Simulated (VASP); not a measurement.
# B15P16 (a cell with a defect) in VASP: single point with B3LYP

Aim: the single point of B15P16 (a cell with a defect) with B3LYP.

Program: VASP 6.6.1. These are calculated values, not measurements. Logs are shortened: lines on timing, memory, paths and dates and some standing lists are left out, and cuts for length are marked.

## (1) The cell of the first run

The cell holds a defect, 31 atoms: a = 7.878 Å, b = 7.878 Å, c = 7.878 Å, α = 109.47°, β = 109.47°, γ = 109.47°.

## (2) Single point, B3LYP, collinear spin

POSCAR

```
B15P16
1.0
   -4.5480984036      4.5480984036     -4.5480984036
    4.5480984036      4.5480984036      4.5480984036
    4.5480984036     -4.5480984036     -4.5480984036
B P
15 16
Direct
    0.0000000000      0.0000000000      0.0000000000
    0.0000000000      0.2500000000      0.7500000000
    0.0000000000      0.5000000000      0.5000000000
    0.0000000000      0.7500000000      0.2500000000
    0.2500000000      0.0000000000      0.7500000000
    0.2500000000      0.2500000000      0.5000000000
    0.2500000000      0.7500000000      0.0000000000
    0.5000000000      0.0000000000      0.5000000000
    0.5000000000      0.2500000000      0.2500000000
    0.5000000000      0.5000000000      0.0000000000
    0.5000000000      0.7500000000      0.7500000000
    0.7500000000      0.0000000000      0.2500000000
    0.7500000000      0.2500000000      0.0000000000
    0.7500000000      0.5000000000      0.7500000000
    0.7500000000      0.7500000000      0.5000000000
    0.0000000000      0.0000000000      0.7500000000
    0.0000000000      0.2500000000      0.5000000000
    0.0000000000      0.5000000000      0.2500000000
    0.0000000000      0.7500000000      0.0000000000
    0.2500000000      0.0000000000      0.5000000000
    0.2500000000      0.2500000000      0.2500000000
    0.2500000000      0.5000000000      0.0000000000
    0.2500000000      0.7500000000      0.7500000000
    0.5000000000      0.0000000000      0.2500000000
    0.5000000000      0.2500000000      0.0000000000
    0.5000000000      0.5000000000      0.7500000000
    0.5000000000      0.7500000000      0.5000000000
    0.7500000000      0.0000000000      0.0000000000
    0.7500000000      0.2500000000      0.7500000000
    0.7500000000      0.5000000000      0.5000000000
    0.7500000000      0.7500000000      0.2500000000
```

INCAR.step1

```
  PREC = Accurate
  ENCUT = 420
  EDIFF = 1E-5
  ISMEAR = -1
  SIGMA = 0.01
  LREAL = Auto
  LASPH = T
  NELM = 200
  ALGO = Normal
  ISIF = 2
  LWAVE = T
  ISPIN = 2
  MAGMOM = 0.02 0.02 -0.01 -0.01 0.01 0.02 0.02 0.02 -0.01 -0.01 0.02 0.01 -0.01 0.01 -0.01 0.01 0.02 -0.22 0.02 0.02 0.17 0.17 0.02 0.01 -0.02 0.01 0.17 0.02 0.02 -0.02 -0.02
  LORBIT = 11
  NUPDOWN = 1.0
  NBANDS = 88
  GGA = PE
  GGA_COMPAT = F
```

INCAR.step2

```
  PREC = Accurate
  ENCUT = 420
  EDIFF = 1E-6
  ISMEAR = -1
  SIGMA = 0.01
  LREAL = Auto
  LASPH = T
  NELM = 200
  ALGO = Normal
  ISIF = 2
  LWAVE = F
  LCHARG = T
  ISPIN = 2
  MAGMOM = 0.02 0.02 -0.01 -0.01 0.01 0.02 0.02 0.02 -0.01 -0.01 0.02 0.01 -0.01 0.01 -0.01 0.01 0.02 -0.22 0.02 0.02 0.17 0.17 0.02 0.01 -0.02 0.01 0.17 0.02 0.02 -0.02 -0.02
  LORBIT = 11
  NUPDOWN = 1.0
  GGA = B3
  LHFCALC = T
  AEXX = 0.2
  AGGAX = 0.72
  AGGAC = 0.81
  ALDAC = 0.19
  PRECFOCK = Fast
  LELF = T
  LVHAR = T
  NBANDS = 88
  ISTART = 1
  GGA_COMPAT = F
```

KPOINTS

```
Automatic mesh
0
Gamma
  1 1 1
  0.25 0.25 0.25
```

Potentials or basis: VASP PAW PBE potentials, release 64 (B, P).

The run is started by

```
> cat potpaw_PBE.64/B/POTCAR potpaw_PBE.64/P/POTCAR > POTCAR
> cp INCAR.step1 INCAR
> mpirun -np 1 vasp_std > vasp.out
> cp INCAR.step2 INCAR
> mpirun -np 1 vasp_std > vasp.out
```

OUTCAR:

```text
PREC = Accurate
   ENCUT = 420
   EDIFF = 1E-6
   ISMEAR = -1
   LREAL = Auto
   LASPH = T
   NELM = 200
   ISIF = 2
   ISPIN = 2
   LORBIT = 11
   NUPDOWN = 1.0
   GGA = B3
   LHFCALC = T
   AEXX = 0.2
   PRECFOCK = Fast
   ISTART = 1

 ion  position               nearest neighbor table
   1  0.000  0.000  0.000-  16 1.97  19 1.97  21 1.97  28 1.97
   2  0.000  0.250  0.750-  16 1.97  17 1.97  22 1.97  29 1.97
   3  0.000  0.500  0.500-  17 1.97  18 1.97  23 1.97  30 1.97
   4  0.000  0.750  0.250-  18 1.97  19 1.97  20 1.97  31 1.97
   5  0.250  0.000  0.750-  16 1.97  20 1.97  23 1.97  25 1.97
   6  0.250  0.250  0.500-  17 1.97  20 1.97  21 1.97  26 1.97
[... 9 lines left out ...]
  16  0.000  0.000  0.750-   1 1.97   2 1.97   5 1.97  15 1.97
  17  0.000  0.250  0.500-   2 1.97   3 1.97   6 1.97  12 1.97
  18  0.000  0.500  0.250-   3 1.97   4 1.97  13 1.97
  19  0.000  0.750  0.000-   1 1.97   4 1.97   7 1.97  14 1.97
  20  0.250  0.000  0.500-   4 1.97   5 1.97   6 1.97   8 1.97
  21  0.250  0.250  0.250-   1 1.97   6 1.97   9 1.97
  22  0.250  0.500  0.000-   2 1.97   7 1.97  10 1.97
  23  0.250  0.750  0.750-   3 1.97   5 1.97   7 1.97  11 1.97
  24  0.500  0.000  0.250-   7 1.97   8 1.97   9 1.97  12 1.97
  25  0.500  0.250  0.000-   5 1.97   9 1.97  10 1.97  13 1.97
  26  0.500  0.500  0.750-   6 1.97  10 1.97  11 1.97  14 1.97
  27  0.500  0.750  0.500-   8 1.97  11 1.97  15 1.97
  28  0.750  0.000  0.000-   1 1.97  11 1.97  12 1.97  13 1.97
  29  0.750  0.250  0.750-   2 1.97   8 1.97  13 1.97  14 1.97
  30  0.750  0.500  0.500-   3 1.97   9 1.97  14 1.97  15 1.97
  31  0.750  0.750  0.250-   4 1.97  10 1.97  12 1.97  15 1.97

  LATTYP: Found a body centered cubic cell.
 ALAT       =     9.0961968072

  Lattice vectors:

 A1 = (  -4.5480984036,   4.5480984036,  -4.5480984036)
 A2 = (   4.5480984036,   4.5480984036,   4.5480984036)
 A3 = (   4.5480984036,  -4.5480984036,  -4.5480984036)

Analysis of symmetry for initial positions (statically):
=====================================================================
 Subroutine PRICEL returns:
 Original cell was already a primitive cell.

 Routine SETGRP: Setting up the symmetry group for a
 body centered cubic supercell.

 Subroutine GETGRP returns: Found 24 space group operations
 (whereof  2 operations were pure point group operations)
 out of a pool of 48 trial point group operations.

The static configuration has the point symmetry C_1h.
 The point group associated with its full space group is T_d .

Analysis of symmetry for dynamics (positions and initial velocities):
=====================================================================
 Subroutine PRICEL returns:
 Original cell was already a primitive cell.

 Routine SETGRP: Setting up the symmetry group for a
 body centered cubic supercell.

 Subroutine GETGRP returns: Found 24 space group operations
 (whereof  2 operations were pure point group operations)
 out of a pool of 48 trial point group operations.

The dynamic configuration has the point symmetry C_1h.
 The point group associated with its full space group is T_d .

Analysis of structural, dynamic, and magnetic symmetry:
=====================================================================
 Subroutine PRICEL returns:
 Original cell was already a primitive cell.

 Routine SETGRP: Setting up the symmetry group for a
 body centered cubic supercell.

 Subroutine GETGRP returns: Found  6 space group operations
 (whereof  1 operations were pure point group operations)
 out of a pool of 48 trial point group operations.

The overall configuration has the point symmetry C_1 .
 The point group associated with its full space group is C_3v.

 Subroutine INISYM returns: Found  6 space group operations
 (whereof  1 operations are pure point group operations),
 and found     1 'primitive' translations

----------------------------------------------------------------------------------------

                                     Primitive cell

  volume of cell :     376.3133

  direct lattice vectors                    reciprocal lattice vectors
    -4.548098404  4.548098404 -4.548098404     0.000000000  0.109936056 -0.109936056
[... 112 lines left out ...]
   ISTART =      1    job   : 0-new  1-cont  2-samecut
   ICHARG =      0    charge: 1-file 2-atom 10-const
   ISPIN  =      2    spin polarized calculation?
   LNONCOLLINEAR =      F non collinear calculations
   LSORBIT =      F    spin-orbit coupling
   LASPH  =      T    aspherical Exc in radial PAW
   ENCUT  =  420.0 eV  30.87 Ry    5.56 a.u.  13.16 13.16 13.16*2*pi/ulx,y,z
   NELM   =    200;   NELMIN=  2; NELMDL=  0     # of ELM steps
   EDIFF  = 0.1E-05   stopping-criterion for ELM
   LREAL  =      T    real-space projection
   EDIFFG = 0.1E-04   stopping-criterion for IOM
   NSW    =      0    number of steps for IOM
   IBRION =     -1    ionic relax: 0-MD 1-quasi-New 2-CG
   NFREE  =      0    steps in history (QN), initial steepest desc. (CG)
   ISIF   =      2    stress and relaxation
   ISYM   =      3    0-nonsym 1-usesym 2-fastsym
   POTIM  = 0.5000    time-step for ionic-motion
   TEBEG  =    0.0;   TEEND  =   0.0 temperature during run
   PSTRESS=    0.0 pullay stress
   NELECT =     125.0000    total number of electrons
   NUPDOWN=       1.0000    fix difference up-down
   EMIN   =  10.00;   EMAX   =-10.00  energy-range for DOS
   EFERMI =   0.00;   METHOD = LEGACY
   ISMEAR =    -1;   SIGMA  =   0.01  broadening in eV -4-tet -1-fermi 0-gaus
   EFERMI_NEDOS =   21; number of points for ismear=-14 and -15
   IALGO  =     38    algorithm
   IMIX   =      1    mixing-type and parameters
     AMIX     =   0.40;   BMIX     =  1.00
     AMIX_MAG =   1.60;   BMIX_MAG =  1.00
  volume/ion in A,a.u.               =      12.14        81.92
  Fermi-wavevector in a.u.,A,eV,Ry     =   1.133779  2.142531 17.489667  1.285454
  Thomas-Fermi vector in A             =   2.270482
   LORBIT       =     11    0 simple, 1 ext, 2 COOP (PROOUT), +10 PAW based schemes
   GGA     = B3    functional components
   LHFCALC =     T    Hartree Fock is set to
   PRECFOCK=fast      Normal, Fast or Accurate (Low or Medium for compatibility)
   ENCUT4O =  -1.0   cutoff for four orbital integrals eV
   NKREDX  =     1    reduce k-point grid by
   NKREDY  =     1    reduce k-point grid by
   NKREDZ  =     1    reduce k-point grid by
   AEXX    =    0.2000 exact exchange contribution
   HFSCREEN=    0.0000 screening length (either q_TF or 0.3 A-1)
   HFSCREENC=   0.0000 screening length for correlation (either q_TF or 0.3 A-1)
   ENCUTFOCK=  -1.0 apply spherical cutoff to Coloumb kernel
   IVDW    =     0    specifies the selected vdW correction
   LEPSILON=     F    determine dielectric tensor
   LRPA    =     F    only Hartree local field effects (RPA)
 spin polarized calculation
  energy-cutoff  :      420.00
  volume of cell :      376.31
 maximum number of plane-waves:      7416
 NGX is ok and might be reduce to    54
  NGX = 28; NGY = 28; NGZ = 28

 number of electron     124.9999985 magnetization       1.0000000

 Free energy of the ion-electron system (eV)
  ---------------------------------------------------
  ext. energy  EPLUGINS =         0.00000000
  ---------------------------------------------------
  free energy    TOTEN  =      -213.34379782 eV

  energy without entropy =     -213.34379782  energy(sigma->0) =     -213.34379782

 E-fermi :   6.9889     XC(G=0):  -8.4979

 val. band max:        6.7298307186   @ k =   0.2500   0.2500   0.2500
 cond. band min:       8.3226195251   @ k =   0.2500   0.2500   0.2500
 fundamental gap:      1.5927888065
 Fermi energy:         6.9069553286

 spin component 1

 k-point     1 :       0.2500    0.2500    0.2500
  band No.  band energies     occupation
      1      -8.7736      1.00000
      2      -8.7736      1.00000
      3      -8.7513      1.00000
      4      -8.3530      1.00000
      5      -6.0486      1.00000
      6      -6.0380      1.00000
[... 66 lines left out ...]
     73      11.1055      0.00000
     74      11.1055      0.00000
 Fermi energy:         6.9888696827

 spin component 2

 k-point     1 :       0.2500    0.2500    0.2500
  band No.  band energies     occupation
      1      -8.7713      1.00000
      2      -8.7217      1.00000
      3      -8.7217      1.00000
      4      -8.2895      1.00000
      5      -6.0362      1.00000
      6      -6.0362      1.00000
[... 66 lines left out ...]
     73      11.1350      0.00000
     74      11.1453      0.00000
 [bands above 74 left out]

------------------------ aborting loop because EDIFF is reached ----------------------------------------

  FORCE on cell =-STRESS in cart. coord.  units (eV):
  Direction    XX          YY          ZZ          XY          YZ          ZX
  --------------------------------------------------------------------------------------
  -------------------------------------------------------------------------------------
  Total        2.8472980      2.8472980      2.8472980     -0.0990559     -0.0990559      0.0990559
  in kB       12.1225494     12.1225494     12.1225494     -0.4217366     -0.4217366      0.4217366
  external PRESSURE =      12.1225494 kB  Pullay stress =       0.0000000 kB

 VOLUME and BASIS-vectors are now :
 -----------------------------------------------------------------------------
  energy-cutoff  :      420.00
  volume of cell :      376.31
      direct lattice vectors                 reciprocal lattice vectors
    -4.548098404  4.548098404 -4.548098404     0.000000000  0.109936056 -0.109936056
     4.548098404  4.548098404  4.548098404     0.109936056  0.109936056  0.000000000
     4.548098404 -4.548098404 -4.548098404     0.109936056  0.000000000 -0.109936056

 POSITION                                       TOTAL-FORCE (eV/Angst)
 -----------------------------------------------------------------------------------
      0.00000      0.00000      0.00000         0.074614      0.078976      0.149494
      4.54810     -2.27405     -2.27405         0.074614     -0.149494     -0.078976
      4.54810      0.00000      0.00000        -0.105339      0.105339     -0.215859
      4.54810      2.27405      2.27405        -0.105339      0.215859     -0.105339
      2.27405     -2.27405     -4.54810        -0.016341      0.006459     -0.006459
      2.27405      0.00000     -2.27405         0.149494      0.078976      0.074614
[... 23 lines left out ...]
      1.13702      3.41107     -3.41107         0.001833     -0.001833      0.175037
      1.13702      5.68512     -1.13702         0.001833     -0.175037      0.001833
 -----------------------------------------------------------------------------------
    total drift:                               -0.000350      0.000265     -0.000254

  FREE ENERGIE OF THE ION-ELECTRON SYSTEM (eV)
  ---------------------------------------------------
  free  energy   TOTEN  =      -213.3437978249 eV

  energy  without entropy=     -213.3437978249  energy(sigma->0) =     -213.34379782

 total charge

# of ion       s       p       d       tot
------------------------------------------
    1        0.658   1.279   0.000   1.937
    2        0.658   1.279   0.000   1.937
    3        0.658   1.280   0.000   1.938
    4        0.658   1.280   0.000   1.938
    5        0.658   1.288   0.000   1.946
    6        0.658   1.279   0.000   1.937
[... 23 lines left out ...]
   30        0.990   1.601   0.000   2.591
   31        0.990   1.601   0.000   2.591
--------------------------------------------------
tot         25.838  44.538   0.000  70.377

 magnetization (x)

# of ion       s       p       d       tot
------------------------------------------
    1        0.001   0.020   0.000   0.021
    2        0.001   0.020   0.000   0.021
    3        0.000  -0.005   0.000  -0.005
    4        0.000  -0.005   0.000  -0.005
    5        0.001   0.010   0.000   0.012
    6        0.001   0.020   0.000   0.021
[... 23 lines left out ...]
   30       -0.002  -0.018   0.000  -0.020
   31       -0.002  -0.018   0.000  -0.020
--------------------------------------------------
tot          0.058   0.524   0.000   0.583
```

Wall time 22 min (1 thread of AMD EPYC 7R13, shared host); peak memory 0.57 GiB.

What came out:

* Free energy: -213.3438 eV
* Pressure: 1.2 GPa
* Largest force: 1.064 eV/Å
* Net moment: 1.00 μB per cell
* Site moments: B +0.02, -0.01, +0.01 (each value once); P +0.01, +0.02, -0.29, +0.22, -0.02 (each value once) μB
* Valence electrons inside the program's atomic spheres: B 1.94, 1.95 (each value once); P 2.59, 2.54, 2.55 (each value once)

Forces in eV/Å, atoms in the order of the input:
```
B    0.075  0.079  0.149
B    0.075 -0.149 -0.079
B   -0.105  0.105 -0.216
B   -0.105  0.216 -0.105
B   -0.016  0.006 -0.006
B    0.149  0.079  0.075
B    0.149 -0.075 -0.079
B   -0.079 -0.075  0.149
B    0.056  0.116  0.056
B    0.056 -0.056 -0.116
B   -0.079 -0.149  0.075
B   -0.006  0.016 -0.006
B   -0.216  0.105 -0.105
B   -0.006  0.006 -0.016
B   -0.116 -0.056  0.056
P    0.132  0.006 -0.006
P   -0.017  0.124 -0.002
P    0.614 -0.614  0.614
P   -0.017  0.002 -0.124
P   -0.124  0.002 -0.017
P   -0.383 -0.309 -0.383
P   -0.383  0.383  0.309
P   -0.124  0.017 -0.002
P   -0.006 -0.132 -0.006
P    0.175 -0.002  0.002
P   -0.006  0.006  0.132
P    0.309  0.383 -0.383
P   -0.002  0.124 -0.017
P   -0.002  0.017 -0.124
P    0.002 -0.002  0.175
P    0.002 -0.175  0.002
```

Caveat: the k points lie up to 0.98 Å⁻¹ apart, too coarse for converged energies, forces and pressures; the PAW data sets were made with another functional, which shifts forces and pressure a little; the total moment is fixed, so each spin has its own Fermi level and the state may be an excited one.
